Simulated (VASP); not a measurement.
Runs of VASP 6.6.1 on B. The structure is that of space group Pm-3n (No. 223), or close to it. The cells are those of the table. The cell was generated, and may not be a known phase.

```tsv
task	cell	k mesh	cutoff (eV)	gap on the mesh (eV)	pressure (GPa)	relaxed volume (Å³/atom)
single point	a = 3.441 Å, 6 atoms	6 × 6 × 6	520	none	0.0	-
relaxation of cell and atoms	relaxed from a = 3.782 Å, 6 atoms	4 × 4 × 4	600	none	0.2	6.63
single point	a = 3.782 Å, 6 atoms	4 × 4 × 4	520	none	-36.7	-
single point	a = 3.415 Å, 6 atoms	4 × 4 × 4	520	none	-0.1	-
relaxation of cell and atoms	relaxed from a = 3.415 Å, 6 atoms	6 × 6 × 6	600	none	0.0	(a)
```

Alike in all rows: level PBE; potentials or basis VASP PAW PBE potentials, release 64 (B); no spin polarisation; smearing gaussian 0.1 eV.

Problem. Fill in the values left out.

Solution. (a) 6.79.

Caveats: some runs use coarse meshes; the volume moved by over 15 % at a fixed basis, so the end points are rough (at least some runs).

A gap of «none» marks levels without a gap at the run's occupations.

Wall times with 6 atoms in the input: PBE single point (3 runs), 4.2 to 7 s each; PBE cell relaxation (2 runs), 11 to 16 s each. They ran on one MPI rank of AMD EPYC 9R45 (Zen 5). Launch command: `mpirun -np 1 vasp_std > vasp.out`. Each time covers all that its run computed. The hosts were shared with other jobs, which can slow a run.
